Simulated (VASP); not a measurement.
A run of VASP 6.6.1:

File INCAR:

```
SYSTEM = InP
PREC = Accurate
ENCUT = 400
EDIFF = 1E-6
ISMEAR = -1
SIGMA = 0.05
LREAL = Auto
LASPH = .True.
NELM = 120
ALGO = Normal
ISIF = 2
LWAVE = .False.
LCHARG = .False.
GGA = PS
NBANDS = 86
GGA_COMPAT = .False.
ISYM = -1
```

File KPOINTS:

```
explicit points
4
Reciprocal
  0.25000000   0.25000000   0.25000000 2
  0.25000000   0.25000000   0.75000000 2
  0.25000000   0.75000000   0.25000000 2
  0.25000000   0.75000000   0.75000000 2
```

File POSCAR:

```
InP
1.0
    0.0000000000      5.7100000000     -5.7100000000
   -5.7100000000      0.0000000000     -5.7100000000
   -5.7100000000      5.7100000000      0.0000000000
In P
8 8
Direct
    0.4989452715      0.4954147986      0.0060135727
   -0.0065338879      0.5053608581     -0.0028007881
    0.5051035902      0.0069505254     -0.0095144483
    0.0133450088     -0.0058789842     -0.0088730298
    0.4960402802      0.4992618214      0.4984695271
   -0.0041083187      0.4954638354      0.5078655867
    0.5084742557      0.0003201401      0.4921838879
   -0.0026094571      0.0011539405      0.4954537653
    0.7423981611      0.7418415937      0.2603480736
    0.2429579685      0.7524089317      0.2538507881
    0.7567898424      0.2679189142      0.2153273205
    0.2566926445      0.2311896673      0.2656672504
    0.7495420315      0.7517064799      0.7538730298
    0.2501269702      0.7360781086      0.7556397548
    0.7482624343      0.2339659370      0.7579186515
    0.2542300350      0.2691929072      0.7455480736
```

Potentials or basis: VASP PAW PBE potentials, release 64 (In_d, P).

Command:

```console
$ cat potpaw_PBE.64/In_d/POTCAR potpaw_PBE.64/P/POTCAR > POTCAR
$ mpirun -np 1 vasp_std > vasp.out
```

Hardware: 1 thread of AMD EPYC 9R45 96-Core Processor (Zen 5), with other jobs on the host.

**Question.** Estimate the wall time of this run.

**Answer.** Run time: 94 s on 1 thread of AMD EPYC 9R45 96-Core Processor (Zen 5) (shared host), peak memory 0.35 GiB. Counts: scf iterations 15, k points 4.
